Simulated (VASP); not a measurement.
# Ni (Im-3m) in VASP: notebook, part 2 of 2

VASP 6.6.1. The steps go on from the part before.

## Step 3: Single point, PBE, collinear spin, ferromagnetic start

This run uses another cell than the first one: it holds 2 atoms, not 1.

INCAR

```
SYSTEM = Ni
PREC = Accurate
ENCUT = 520
EDIFF = 1E-7
ISMEAR = -1
SIGMA = 0.1
LREAL = .FALSE.
LASPH = .TRUE.
NELM = 150
ALGO = Normal
ISIF = 2
LWAVE = .FALSE.
LCHARG = .FALSE.
ISPIN = 2
MAGMOM = 0.582 0.582
LORBIT = 11
LMAXMIX = 4
GGA = PE
NBANDS = 21
```

KPOINTS

```
Automatic mesh
0
G
  6 6 6
  0 0 0
```

POSCAR

```
Ni
1.0
    2.7926050183      0.0000000000      0.0000000000
    0.0000000000      2.7926050183      0.0000000000
    0.0000000000      0.0000000000      2.7926050183
Ni
2
Direct
    0.0000000000      0.0000000000      0.0000000000
    0.5000000000      0.5000000000      0.5000000000
```

Potentials or basis: VASP PAW PBE potentials, release 64 (Ni).

On the command line:

```bash
cat potpaw_PBE.64/Ni/POTCAR > POTCAR
mpirun -np 1 vasp_std > vasp.out
```

OUTCAR:

```text
SYSTEM = Ni
   PREC = Accurate
   ENCUT = 520
   EDIFF = 1E-7
   ISMEAR = -1
   LREAL = .FALSE.
   LASPH = .TRUE.
   NELM = 150
   ISIF = 2
   ISPIN = 2
   LORBIT = 11
   GGA = PE

 ion  position               nearest neighbor table
   1  0.000  0.000  0.000-   2 2.42   2 2.42   2 2.42   2 2.42   2 2.42   2 2.42   2 2.42   2 2.42

   2  0.500  0.500  0.500-   1 2.42   1 2.42   1 2.42   1 2.42   1 2.42   1 2.42   1 2.42   1 2.42

  LATTYP: Found a simple cubic cell.
 ALAT       =     2.7926050183

  Lattice vectors:

 A1 = (   2.7926050183,   0.0000000000,   0.0000000000)
 A2 = (   0.0000000000,   2.7926050183,   0.0000000000)
 A3 = (   0.0000000000,   0.0000000000,   2.7926050183)

Analysis of symmetry for initial positions (statically):
=====================================================================
 Subroutine PRICEL returns following result:

  LATTYP: Found a body centered cubic cell.
 ALAT       =     2.7926050183
[... 12 lines left out ...]
 Subroutine GETGRP returns: Found 48 space group operations
 (whereof 48 operations were pure point group operations)
 out of a pool of 48 trial point group operations.

The static configuration has the point symmetry O_h .

Analysis of symmetry for dynamics (positions and initial velocities):
=====================================================================
 Subroutine PRICEL returns following result:

  LATTYP: Found a body centered cubic cell.
 ALAT       =     2.7926050183
[... 12 lines left out ...]
 Subroutine GETGRP returns: Found 48 space group operations
 (whereof 48 operations were pure point group operations)
 out of a pool of 48 trial point group operations.

The dynamic configuration has the point symmetry O_h .

Analysis of structural, dynamic, and magnetic symmetry:
=====================================================================
 Subroutine PRICEL returns following result:

  LATTYP: Found a body centered cubic cell.
 ALAT       =     2.7926050183
[... 12 lines left out ...]
 Subroutine GETGRP returns: Found 48 space group operations
 (whereof 48 operations were pure point group operations)
 out of a pool of 48 trial point group operations.

The overall configuration has the point symmetry O_h .

 Subroutine INISYM returns: Found 48 space group operations
 (whereof 48 operations are pure point group operations),
 and found     2 'primitive' translations

----------------------------------------------------------------------------------------

                                     Primitive cell

  volume of cell :      10.8893

  direct lattice vectors                    reciprocal lattice vectors
     1.396302509  1.396302509 -1.396302509     0.358088592  0.358088592  0.000000000
    -1.396302509  1.396302509  1.396302509    -0.000000000  0.358088592  0.358088592
     1.396302509 -1.396302509  1.396302509     0.358088592  0.000000000  0.358088592

  length of vectors
     2.418466889  2.418466889  2.418466889     0.506413744  0.506413744  0.506413744

  position of ions in fractional coordinates (direct lattice)
     0.000000000  0.000000000  0.000000000

  ion indices of the primitive-cell ions
   primitive index   ion index
                 1           1

----------------------------------------------------------------------------------------

 KPOINTS: Automatic mesh

Automatic generation of k-mesh.
[... 54 lines left out ...]
   ICHARG =      2    charge: 1-file 2-atom 10-const
   ISPIN  =      2    spin polarized calculation?
   LNONCOLLINEAR =      F non collinear calculations
   LSORBIT =      F    spin-orbit coupling
   LASPH  =      T    aspherical Exc in radial PAW
   ENCUT  =  520.0 eV  38.22 Ry    6.18 a.u.   5.19  5.19  5.19*2*pi/ulx,y,z
   NELM   =    150;   NELMIN=  2; NELMDL= -5     # of ELM steps
   EDIFF  = 0.1E-06   stopping-criterion for ELM
   LREAL  =      F    real-space projection
   EDIFFG = 0.1E-05   stopping-criterion for IOM
   NSW    =      0    number of steps for IOM
   IBRION =     -1    ionic relax: 0-MD 1-quasi-New 2-CG
   NFREE  =      0    steps in history (QN), initial steepest desc. (CG)
   ISIF   =      2    stress and relaxation
   ISYM   =      2    0-nonsym 1-usesym 2-fastsym
   POTIM  = 0.5000    time-step for ionic-motion
   TEBEG  =    0.0;   TEEND  =   0.0 temperature during run
   PSTRESS=    0.0 pullay stress
   NELECT =      20.0000    total number of electrons
   NUPDOWN=      -1.0000    fix difference up-down
   EMIN   =  10.00;   EMAX   =-10.00  energy-range for DOS
   EFERMI =   0.00;   METHOD = LEGACY
   ISMEAR =    -1;   SIGMA  =   0.10  broadening in eV -4-tet -1-fermi 0-gaus
   EFERMI_NEDOS =   21; number of points for ismear=-14 and -15
   IALGO  =     38    algorithm
   IMIX   =      4    mixing-type and parameters
     AMIX     =   0.40;   BMIX     =  1.00
     AMIX_MAG =   1.60;   BMIX_MAG =  1.00
  volume/ion in A,a.u.               =      10.89        73.48
  Fermi-wavevector in a.u.,A,eV,Ry     =   1.591263  3.007051 34.451559  2.532118
  Thomas-Fermi vector in A             =   2.689830
   LORBIT       =     11    0 simple, 1 ext, 2 COOP (PROOUT), +10 PAW based schemes
   GGA     = PE    functional components
   LHFCALC =     F    Hartree Fock is set to
   AEXX    =    0.0000 exact exchange contribution
   IVDW    =     0    specifies the selected vdW correction
   LEPSILON=     F    determine dielectric tensor
   LRPA    =     F    only Hartree local field effects (RPA)
 spin polarized calculation
  energy-cutoff  :      520.00
  volume of cell :       21.78
 maximum number of plane-waves:       624
 NGX is ok and might be reduce to    24

 number of electron      19.9999973 magnetization       0.3757913

 Free energy of the ion-electron system (eV)
  ---------------------------------------------------
  ext. energy  EPLUGINS =         0.00000000
  ---------------------------------------------------
  free energy    TOTEN  =       -10.79162626 eV

  energy without entropy =      -10.67667218  energy(sigma->0) =      -10.73414922

 E-fermi :   9.2454     XC(G=0): -13.2409

 val. band max:        9.2022331540   @ k =   0.1667   0.1667   0.1667
 cond. band min:       9.2456487330   @ k =   0.0000   0.0000   0.0000
 fundamental gap:      0.0434155790
 Fermi energy:         9.2453744196

 spin component 1

 k-point     1 :       0.0000    0.0000    0.0000
  band No.  band energies     occupation
      1       0.3563      1.00000
      2       5.2077      1.00000
      3       5.2077      1.00000
      4       7.2008      1.00000
      5       7.2008      1.00000
      6       7.2008      1.00000
[... 469 lines left out ...]
     20      50.0138      0.00000
     21      50.0138      0.00000
 Fermi energy:         9.2453744196

 spin component 2

 k-point     1 :       0.0000    0.0000    0.0000
  band No.  band energies     occupation
      1       0.3443      1.00000
      2       5.3108      1.00000
      3       5.3108      1.00000
      4       7.4379      1.00000
      5       7.4379      1.00000
      6       7.4379      1.00000
[... 469 lines left out ...]
     20      49.9735      0.00000
     21      49.9736      0.00000

------------------------ aborting loop because EDIFF is reached ----------------------------------------

  FORCE on cell =-STRESS in cart. coord.  units (eV):
  Direction    XX          YY          ZZ          XY          YZ          ZX
  --------------------------------------------------------------------------------------
  -------------------------------------------------------------------------------------
  Total        0.1120752      0.1120752      0.1120752     -0.0000000      0.0000000     -0.0000000
  in kB        8.2450169      8.2450169      8.2450169     -0.0000000      0.0000000     -0.0000000
  external PRESSURE =       8.2450169 kB  Pullay stress =       0.0000000 kB

 VOLUME and BASIS-vectors are now :
 -----------------------------------------------------------------------------
  energy-cutoff  :      520.00
  volume of cell :       21.78
      direct lattice vectors                 reciprocal lattice vectors
     2.792605018  0.000000000  0.000000000     0.358088592  0.000000000  0.000000000
     0.000000000  2.792605018  0.000000000     0.000000000  0.358088592  0.000000000
     0.000000000  0.000000000  2.792605018     0.000000000  0.000000000  0.358088592

 POSITION                                       TOTAL-FORCE (eV/Angst)
 -----------------------------------------------------------------------------------
      0.00000      0.00000      0.00000         0.000000      0.000000      0.000000
      1.39630      1.39630      1.39630        -0.000000     -0.000000     -0.000000
 -----------------------------------------------------------------------------------
    total drift:                                0.000000      0.000000     -0.000000

  FREE ENERGIE OF THE ION-ELECTRON SYSTEM (eV)
  ---------------------------------------------------
  free  energy   TOTEN  =       -10.7916262550 eV

  energy  without entropy=      -10.6766721796  energy(sigma->0) =      -10.73414922

 total charge

# of ion       s       p       d       tot
------------------------------------------
    1        0.489   0.480   8.348   9.316
    2        0.489   0.480   8.348   9.316
--------------------------------------------------
tot          0.977   0.960  16.696  18.633

 magnetization (x)

# of ion       s       p       d       tot
------------------------------------------
    1       -0.003  -0.008   0.202   0.192
    2       -0.003  -0.008   0.202   0.192
--------------------------------------------------
tot         -0.006  -0.015   0.405   0.383
```

stdout:

```text
POSCAR found type information on POSCAR Ni
 POSCAR found :  1 types and       2 ions
 scaLAPACK will be used
 LDA part: xc-table for (Slater+PW92), standard interpolation
 POSCAR, INCAR and KPOINTS ok, starting setup
 FFT: planning ... GRIDC
 FFT: planning ... GRID_SOFT
 FFT: planning ... GRID
 WAVECAR not read
 entering main loop
```

It took 45 s on 1 thread of Intel Xeon Platinum 8375C at 2.90GHz (Ice Lake), shared host; peak memory 0.15 GiB.

Results:

* Free energy: -10.7916 eV
* Pressure: 0.8 GPa
* Net moment: 0.38 μB per cell
* Site moments: Ni +0.19 μB
* Valence electrons inside the program's atomic spheres: Ni 9.32

Caveat: the k points lie up to 0.37 Å⁻¹ apart.

## Step 4: Single point, PBE

This run uses another cell than the first one, of 10.93 Å³/atom, 0.995 times its volume.

INCAR

```
  PREC = Accurate
  ENCUT = 520
  EDIFF = 1E-7
  ISMEAR = -1
  SIGMA = 0.1
  LREAL = False
  LASPH = True
  NELM = 80
  ALGO = Normal
  ISIF = 2
  LWAVE = False
  LCHARG = False
  GGA = PE
  NBANDS = 11
```

KPOINTS

```
Automatic mesh
0
Gamma
  16 16 16
```

POSCAR

```
Ni
1.0
   -1.3978407033      1.3978407033      1.3978407033
    1.3978407033     -1.3978407033      1.3978407033
    1.3978407033      1.3978407033     -1.3978407033
Ni
1
Direct
    0.0000000000      0.0000000000      0.0000000000
```

On the command line:

```bash
cat potpaw_PBE.64/Ni/POTCAR > POTCAR
mpirun -np 1 vasp_std > vasp.out
```

Run time: 19 s. Hardware: 1 thread of Intel Xeon 8259CL, shared host; peak memory 0.13 GiB.

It converged, with:

* Free energy: -5.3935 eV
* Pressure: 0.0 GPa
* Band gap on the k mesh: zero (band 5 reaches 9.50 eV, above the bottom of band 6 at 8.49 eV)

Levels at points of the mesh, in eV from the Fermi level:
```csv
k point,band 1,band 2,band 3,band 4,band 5,band 6,band 7,band 8,band 9,band 10
"(0.00, 0.00, 0.00)",-8.80,-1.89,-1.89,-1.89,-0.57,-0.57,26.43,26.43,26.43,31.31
"(0.50, 0.00, 0.00)",-4.34,-2.83,-0.62,-0.41,0.33,0.38,6.68,19.11,20.09,23.85
"(0.50, 0.50, 0.50)",-3.92,-3.92,0.16,0.16,0.16,9.84,9.84,9.84,15.74,15.74
```

Caveat: the run has no spin polarisation.

## Step 5: Relaxation of cell and atoms, PBE

This run uses another cell than the first one, of 10.94 Å³/atom, 0.996 times its volume.

INCAR

```
PREC = Accurate
ENCUT = 600
EDIFF = 1E-6
ISMEAR = -1
SIGMA = 0.1
LREAL = F
LASPH = T
NELM = 100
ALGO = Normal
ISIF = 3
LWAVE = F
LCHARG = F
GGA = PE
IBRION = 2
NSW = 80
EDIFFG = -0.01
```

KPOINTS is that of step 4.

POSCAR

```
Ni
1.0
   -1.3984527048      1.3984527048      1.3984527048
    1.3984527048     -1.3984527048      1.3984527048
    1.3984527048      1.3984527048     -1.3984527048
Ni
1
Direct
    0.0000000000      0.0000000000      0.0000000000
```

On the command line:

```bash
cat potpaw_PBE.64/Ni/POTCAR > POTCAR
mpirun -np 1 vasp_std > vasp.out
```

It took 34 s on 1 thread of Intel Xeon 8259CL, shared host; peak memory 0.14 GiB.

It converged, with:

| Item | Value |
| --- | --- |
| Free energy | -5.3932 eV |
| Relaxed volume | 10.92 Å³/atom |
| Relaxed cell | a = 2.421 Å, b = 2.421 Å, c = 2.421 Å, α = 109.47°, β = 109.47°, γ = 109.47° |
| Space group after relaxing (to 0.05 Å) | Im-3m (No. 229) |
| Energy gained by relaxing | 0.0 meV/atom |
| Ionic steps | 3 |
| Pressure after relaxing | 0.0 GPa |
| Band gap on the k mesh | zero (band 5 reaches 9.51 eV, above the bottom of band 6 at 8.50 eV) |

Final structure:
```
Ni
1.0
    -1.39752    1.39752    1.39752
     1.39752   -1.39752    1.39752
     1.39752    1.39752   -1.39752
Ni
1
Direct
  0.00000 0.00000 0.00000
```

Levels at points of the mesh, in eV from the Fermi level:
| k point | band 3 | band 4 | band 5 | band 6 | band 7 | band 8 |
| --- | --- | --- | --- | --- | --- | --- |
| (0.00, 0.00, 0.00) | -1.89 | -1.89 | -0.57 | -0.57 | 26.44 | 26.44 |
| (0.50, 0.00, 0.00) | -0.62 | -0.42 | 0.33 | 0.38 | 6.69 | 19.11 |
| (0.50, 0.50, 0.50) | 0.16 | 0.16 | 0.16 | 9.84 | 9.84 | 9.84 |

Caveat: the run has no spin polarisation.

## Step 6: The runs side by side

```csv
task,spin,cell,k mesh,cutoff (eV),gap on the mesh (eV),pressure (GPa),moment (μB)
single point,"collinear, ferromagnetic start","a = 2.425 Å, angles 109.5°, 1 atom",8 × 8 × 8,520,none,0.6,0.56
single point,"collinear, ferromagnetic start","a = 2.793 Å, 2 atoms",6 × 6 × 6,520,none,0.8,0.38
single point,off,"a = 2.421 Å, angles 109.5°, 1 atom",16 × 16 × 16,520,none,0.0,-
relaxation of cell and atoms,off,"relaxed from a = 2.422 Å, angles 109.5°, 1 atom",16 × 16 × 16,600,none,0.0,-
```

Alike in all rows: level PBE; potentials or basis VASP PAW PBE potentials, release 64 (Ni); smearing fermi-dirac 0.1 eV.

Caveats: some runs use coarse meshes.

Absolute energies hang on the potentials; compare differences alone.
